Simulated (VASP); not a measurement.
Here is a VASP 6.6.1 calculation.

File POSCAR:

```
Si
1.0
    0.0000000000      2.7227277380      2.7227277380
    2.7227277380      0.0000000000      2.7227277380
    2.7227277380      2.7227277380      0.0000000000
Si
2
Direct
    0.5000000000      0.5000000000      0.5000000000
    0.7500000000      0.7500000000      0.7500000000
```

Contents of INCAR.step1:

```
SYSTEM = Si
ALGO     = Normal         ! electronic algorithm
EDIFF    = 1E-5           ! SCF threshold, eV
ENCUT    = 550            ! plane-wave cutoff, eV
GGA      = PE             ! functional
GGA_COMPAT= .False.      
ISMEAR   = -1             ! smearing method
LASPH    = .True.         ! aspherical terms in the spheres
LCHARG   = .False.        ! write CHGCAR
LREAL    = .False.        ! projectors in reciprocal space
LWAVE    = .True.         ! write WAVECAR
NBANDS   = 11             ! bands
NELM     = 120            ! most SCF steps
PREC     = Accurate       ! precision mode
SIGMA    = 0.03           ! smearing width, eV
```

INCAR.step2

```
SYSTEM = Si
ALGO     = Normal         ! electronic algorithm
EDIFF    = 1E-6           ! SCF threshold, eV
ENCUT    = 550            ! plane-wave cutoff, eV
GGA_COMPAT= .False.      
ISIF     = 2              ! what is computed and relaxed
ISMEAR   = -1             ! smearing method
ISTART   = 1            
LASPH    = .True.         ! aspherical terms in the spheres
LCHARG   = .False.        ! write CHGCAR
LMIXTAU  = .True.       
LREAL    = .False.        ! projectors in reciprocal space
LWAVE    = .False.        ! write WAVECAR
METAGGA  = R2SCAN         ! meta-GGA
NBANDS   = 11             ! bands
NELM     = 120            ! most SCF steps
PREC     = Accurate       ! precision mode
SIGMA    = 0.03           ! smearing width, eV
```

File KPOINTS:

```
k-points
0
Gamma
  10 10 10
  0 0 0
```

Potentials or basis: VASP PAW PBE potentials, release 64 (Si).

Command:

```console
$ cat potpaw_PBE.64/Si/POTCAR > POTCAR
$ cp INCAR.step1 INCAR
$ mpirun -np 1 vasp_std > vasp.out
$ cp INCAR.step2 INCAR
$ mpirun -np 1 vasp_std > vasp.out
```

**Question.** Estimate the band gap on the k mesh.

**Answer.** 0.79 eV (least direct gap 2.75 eV).

**Question.** Estimate the pressure.

**Answer.** -0.3 GPa.

Caveat: the PAW data sets were made with another functional, which shifts forces and pressure a little. A k mesh can miss the band edges.

The r2SCAN single point behind this (2 atoms in its input) took 78 s of wall time on one MPI rank of Intel Xeon 8481C. The host was shared, so the time is rough.
